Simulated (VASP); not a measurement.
# Zn4O (P6/mmm) in VASP: single point with PBE

Aim: the single point of Zn4O with PBE.

All numbers are computed with VASP 6.6.1; they aren't measurements. Logs are shortened: lines on timing, memory, paths and dates and some standing lists are left out, and cuts for length are marked.

## (1) The cell of the first run

The structure is hexagonal, space group P6/mmm (No. 191). Conventional cell: a = 5.048 Å, b = 5.048 Å, c = 3.853 Å, α = 90.00°, β = 90.00°, γ = 120.00°. Zn (site symmetry mmm) has 8 Zn at 2.52 to 3.18 Å and 2 O at 2.52 Å within 3.3 Å. Zn (site symmetry 6/mmm) has 2 O at 1.93 Å within 2.6 Å. Within 2.6 Å of O (site symmetry 6/mmm) lie 8 Zn at 1.93 to 2.52 Å.

The cell was generated, and may not be a known phase.

## (2) Single point, PBE

File INCAR:

```
PREC = Accurate
ENCUT = 600
EDIFF = 1E-6
ISMEAR = 0
SIGMA = 0.2
LREAL = F
LASPH = T
NELM = 120
ALGO = Normal
ISIF = 2
LWAVE = F
LCHARG = F
GGA = PE
NBANDS = 35
GGA_COMPAT = F
```

File KPOINTS:

```
regular mesh
0
Gamma
  5 5 3
```

File POSCAR:

```
Zn4O
1.0
    5.0481407943      0.0000000000      0.0000000000
   -2.5240703972      4.3718181698      0.0000000000
    0.0000000000      0.0000000000      3.8528797019
Zn O
4 1
Direct
    0.1666666960      0.8333333040      0.5000000000
    0.1666666960      0.3333333920      0.5000000000
    0.6666666080      0.8333333040      0.5000000000
    0.6666666667      0.3333333333      0.0000000000
    0.6666666667      0.3333333333      0.5000000000
```

Potentials or basis: VASP PAW PBE potentials, release 64 (Zn, O).

Run with:

```bash
> cat potpaw_PBE.64/Zn/POTCAR potpaw_PBE.64/O/POTCAR > POTCAR
> mpirun -np 1 vasp_std > vasp.out
```

OUTCAR:

```text
PREC = Accurate
   ENCUT = 600
   EDIFF = 1E-6
   ISMEAR = 0
   LREAL = F
   LASPH = T
   NELM = 120
   ISIF = 2
   GGA = PE

 ion  position               nearest neighbor table
   1  0.167  0.833  0.500-   3 2.52   2 2.52   3 2.52   2 2.52
   2  0.167  0.333  0.500-   3 2.52   1 2.52   3 2.52   1 2.52
   3  0.667  0.833  0.500-   1 2.52   2 2.52   1 2.52   2 2.52
   4  0.667  0.333  0.000-   5 1.93   5 1.93
   5  0.667  0.333  0.500-   4 1.93   4 1.93

  LATTYP: Found a hexagonal cell.
 ALAT       =     5.0481407943
 C/A-ratio  =     0.7632274651

  Lattice vectors:

 A1 = (   5.0481407943,   0.0000000000,   0.0000000000)
 A2 = (  -2.5240703972,   4.3718181698,   0.0000000000)
 A3 = (   0.0000000000,   0.0000000000,   3.8528797019)

Analysis of symmetry for initial positions (statically):
=====================================================================
 Subroutine PRICEL returns:
 Original cell was already a primitive cell.

 Routine SETGRP: Setting up the symmetry group for a
 hexagonal supercell.

 Subroutine GETGRP returns: Found 24 space group operations
 (whereof 12 operations were pure point group operations)
 out of a pool of 24 trial point group operations.

The static configuration has the point symmetry D_3h.
 The point group associated with its full space group is D_6h.

Analysis of symmetry for dynamics (positions and initial velocities):
=====================================================================
 Subroutine PRICEL returns:
 Original cell was already a primitive cell.

 Routine SETGRP: Setting up the symmetry group for a
 hexagonal supercell.

 Subroutine GETGRP returns: Found 24 space group operations
 (whereof 12 operations were pure point group operations)
 out of a pool of 24 trial point group operations.

The dynamic configuration has the point symmetry D_3h.
 The point group associated with its full space group is D_6h.

 Subroutine INISYM returns: Found 24 space group operations
 (whereof 12 operations are pure point group operations),
 and found     1 'primitive' translations

----------------------------------------------------------------------------------------

                                     Primitive cell

[... 77 lines left out ...]
   LSORBIT =      F    spin-orbit coupling
   LASPH  =      T    aspherical Exc in radial PAW
   ENCUT  =  600.0 eV  44.10 Ry    6.64 a.u.  10.08 10.08  7.70*2*pi/ulx,y,z
   NELM   =    120;   NELMIN=  2; NELMDL= -5     # of ELM steps
   EDIFF  = 0.1E-05   stopping-criterion for ELM
   LREAL  =      F    real-space projection
   EDIFFG = 0.1E-04   stopping-criterion for IOM
   NSW    =      0    number of steps for IOM
   IBRION =     -1    ionic relax: 0-MD 1-quasi-New 2-CG
   NFREE  =      0    steps in history (QN), initial steepest desc. (CG)
   ISIF   =      2    stress and relaxation
   ISYM   =      2    0-nonsym 1-usesym 2-fastsym
   POTIM  = 0.5000    time-step for ionic-motion
   TEBEG  =    0.0;   TEEND  =   0.0 temperature during run
   PSTRESS=    0.0 pullay stress
   NELECT =      54.0000    total number of electrons
   NUPDOWN=      -1.0000    fix difference up-down
   EMIN   =  10.00;   EMAX   =-10.00  energy-range for DOS
   EFERMI =   0.00;   METHOD = LEGACY
   ISMEAR =     0;   SIGMA  =   0.20  broadening in eV -4-tet -1-fermi 0-gaus
   EFERMI_NEDOS =   21; number of points for ismear=-14 and -15
   IALGO  =     38    algorithm
   IMIX   =      4    mixing-type and parameters
     AMIX     =   0.40;   BMIX     =  1.00
     AMIX_MAG =   1.60;   BMIX_MAG =  1.00
  volume/ion in A,a.u.               =      17.01       114.76
  Fermi-wavevector in a.u.,A,eV,Ry     =   1.407170  2.659165 26.941250  1.980126
  Thomas-Fermi vector in A             =   2.529456
   LORBIT       =      0    0 simple, 1 ext, 2 COOP (PROOUT), +10 PAW based schemes
   GGA     = PE    functional components
   LHFCALC =     F    Hartree Fock is set to
   AEXX    =    0.0000 exact exchange contribution
   IVDW    =     0    specifies the selected vdW correction
   LEPSILON=     F    determine dielectric tensor
   LRPA    =     F    only Hartree local field effects (RPA)
 non-spin polarized calculation
 Gauss-broadening in eV      SIGMA  =   0.20
  energy-cutoff  :      600.00
  volume of cell :       85.03
 maximum number of plane-waves:      2856
   NGX = 21   NGY = 21   NGZ = 15

 number of electron      53.9999969 magnetization

 Free energy of the ion-electron system (eV)
  ---------------------------------------------------
  ext. energy  EPLUGINS =         0.00000000
  ---------------------------------------------------
  free energy    TOTEN  =        -9.46328484 eV

  energy without entropy =       -9.43584905  energy(sigma->0) =       -9.44956695

 E-fermi :   1.6657     XC(G=0): -10.2831

 val. band max:        1.5519288182   @ k =   0.4000   0.2000   0.3333
 cond. band min:       2.2730013197   @ k =   0.2000   0.0000   0.0000
 fundamental gap:      0.7210725015
 Fermi energy:         1.6657166888

 k-point     1 :       0.0000    0.0000    0.0000
  band No.  band energies     occupation
      1     -17.6645      2.00000
      2      -6.7501      2.00000
      3      -6.0902      2.00000
      4      -6.0902      2.00000
      5      -5.7975      2.00000
      6      -5.7975      2.00000
[... 369 lines left out ...]
     34       9.0892      0.00000
     35      10.2655      0.00000

------------------------ aborting loop because EDIFF is reached ----------------------------------------

  FORCE on cell =-STRESS in cart. coord.  units (eV):
  Direction    XX          YY          ZZ          XY          YZ          ZX
  --------------------------------------------------------------------------------------
  -------------------------------------------------------------------------------------
  Total        0.0928207      0.0928207      0.2667542     -0.0000000      0.0000000      0.0000000
  in kB        1.7489457      1.7489457      5.0262365     -0.0000000      0.0000000      0.0000000
  external PRESSURE =       2.8413760 kB  Pullay stress =       0.0000000 kB

 VOLUME and BASIS-vectors are now :
 -----------------------------------------------------------------------------
  energy-cutoff  :      600.00
  volume of cell :       85.03
      direct lattice vectors                 reciprocal lattice vectors
     5.048140794  0.000000000  0.000000000     0.198092732  0.114368892  0.000000000
    -2.524070397  4.371818170  0.000000000     0.000000000  0.228737784  0.000000000
     0.000000000  0.000000000  3.852879702     0.000000000  0.000000000  0.259546126

 POSITION                                       TOTAL-FORCE (eV/Angst)
 -----------------------------------------------------------------------------------
     -1.26203      3.64318      1.92644         0.000000      0.000000     -0.000000
     -0.00000      1.45727      1.92644        -0.000000      0.000000      0.000000
      1.26203      3.64318      1.92644         0.000000     -0.000000     -0.000000
      2.52407      1.45727      0.00000        -0.000000     -0.000000     -0.000000
      2.52407      1.45727      1.92644        -0.000000     -0.000000     -0.000000
 -----------------------------------------------------------------------------------
    total drift:                               -0.000005      0.000003     -0.000000

  FREE ENERGIE OF THE ION-ELECTRON SYSTEM (eV)
  ---------------------------------------------------
  free  energy   TOTEN  =        -9.4632848427 eV

  energy  without entropy=       -9.4358490493  energy(sigma->0) =       -9.44956695
```

OSZICAR:

```text
N       E                     dE             d eps       ncg     rms          rms(c)
DAV:   1     0.426565464454E+03    0.42657E+03   -0.29148E+04   700   0.248E+03
DAV:   2     0.397700644295E+02   -0.38680E+03   -0.37260E+03   708   0.472E+02
DAV:   3    -0.982945305991E+01   -0.49600E+02   -0.48658E+02   746   0.155E+02
DAV:   4    -0.117457154663E+02   -0.19163E+01   -0.19077E+01   773   0.302E+01
DAV:   5    -0.117575030177E+02   -0.11788E-01   -0.11785E-01   747   0.215E+00    0.111E+01
DAV:   6    -0.969102316415E+01    0.20665E+01   -0.10670E+01  1060   0.424E+01    0.718E+00
DAV:   7    -0.948297596129E+01    0.20805E+00   -0.28966E+00   775   0.167E+01    0.431E+00
DAV:   8    -0.948158492436E+01    0.13910E-02   -0.71983E-01   762   0.648E+00    0.104E+00
DAV:   9    -0.946273274009E+01    0.18852E-01   -0.68419E-02   935   0.576E+00    0.267E-01
DAV:  10    -0.946344686459E+01   -0.71412E-03   -0.13661E-02   727   0.899E-01    0.154E-01
DAV:  11    -0.946339634318E+01    0.50521E-04   -0.12312E-03   816   0.279E-01    0.793E-02
DAV:  12    -0.946328274942E+01    0.11359E-03   -0.35145E-04   920   0.161E-01    0.211E-02
DAV:  13    -0.946328391677E+01   -0.11674E-05   -0.76402E-05   747   0.611E-02    0.737E-03
DAV:  14    -0.946328507406E+01   -0.11573E-05   -0.43375E-06   738   0.484E-02    0.530E-03
DAV:  15    -0.946328484270E+01    0.23136E-06   -0.16018E-06   391   0.350E-02
   1 F= -.94632848E+01 E0= -.94495669E+01  d E =-.274358E-01
```

It took 57 s on 1 thread of Intel Xeon (Emerald Rapids), shared host; peak memory 0.22 GiB.

Results:

* Free energy: -9.4633 eV
* Pressure: 0.3 GPa
* Band gap on the k mesh: zero (bands 27 and 28 overlap by 1.11 eV)

Stress tensor (GPa, compression positive):
```
0.17 0.00 0.00
0.00 0.17 0.00
0.00 0.00 0.50
```

Caveat: the k points lie up to 0.54 Å⁻¹ apart, too coarse for converged energies and pressures of a metal.

The gap in the log of VASP goes by the Fermi energy; the results here count the filled bands.